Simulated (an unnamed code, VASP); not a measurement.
FeO: VASP beside the unnamed code

```
Fe O
1.0
     2.90291    0.00000    0.00000
    -1.45145    2.51399    0.00000
     0.00000    0.00000    2.83309
Fe O
1 1
Direct
  0.00000 0.00000 0.00000
  0.66667 0.33333 0.50000
```

Alike in both runs: functional PBEsol-based screened hybrid with a share of 0.25 of exact exchange and HFSCREEN = 0.207; k mesh 5 × 5 × 5; occupations fermi-dirac, width 0.05 eV; collinear spin.

|  | VASP | unnamed code |
| --- | --- | --- |
| version | VASP 6.6.1 | unnamed code |
| potentials or method | VASP PAW PBE potentials, release 64 (Fe, O) | unnamed-code PAW |
| plane-wave cutoff (eV) | 520 | 420 |
| valence electrons in the cell | 14 | 22 |
| task | single point | band structure |

```tsv
	VASP	unnamed code	unnamed code less VASP
gap on the k mesh at the Fermi level (eV)	none	none	-
pressure (GPa)	-22.0	-22.7	-0.75
traceless stress, the component that is largest in VASP (GPa)	-7.23	-6.39	+0.842
net moment per atom (μB)	2.01	2.01	0.000
size of the moment on the site where the two differ most (μB)	3.71	3.67	-0.042
```

VASP's potentials were made for PBE, not for PBEsol-based screened hybrid. Site moments also hang on the region over which each program counts them. A gap of «none» marks a metal or a gap that the smearing closes. VASP's potentials hold 14 valence electrons a cell and the unnamed code's 22, so a difference there can come from the potentials and not from the codes.

The k mesh is coarse, so the values compare programs but aren't converged. Noted on the unnamed code's run: the magnetic or orbital state may not be the lowest.

How long it took:

- unnamed code: 78 s of wall time on 1 NVIDIA H100 GPU, with 2 threads of an AMD EPYC 7R13 (Zen 3).

Each run was timed once on a host shared with other jobs, which can slow it. A time includes anything else that the run computed. The unnamed code was a development build. These times show the scale of the cost.
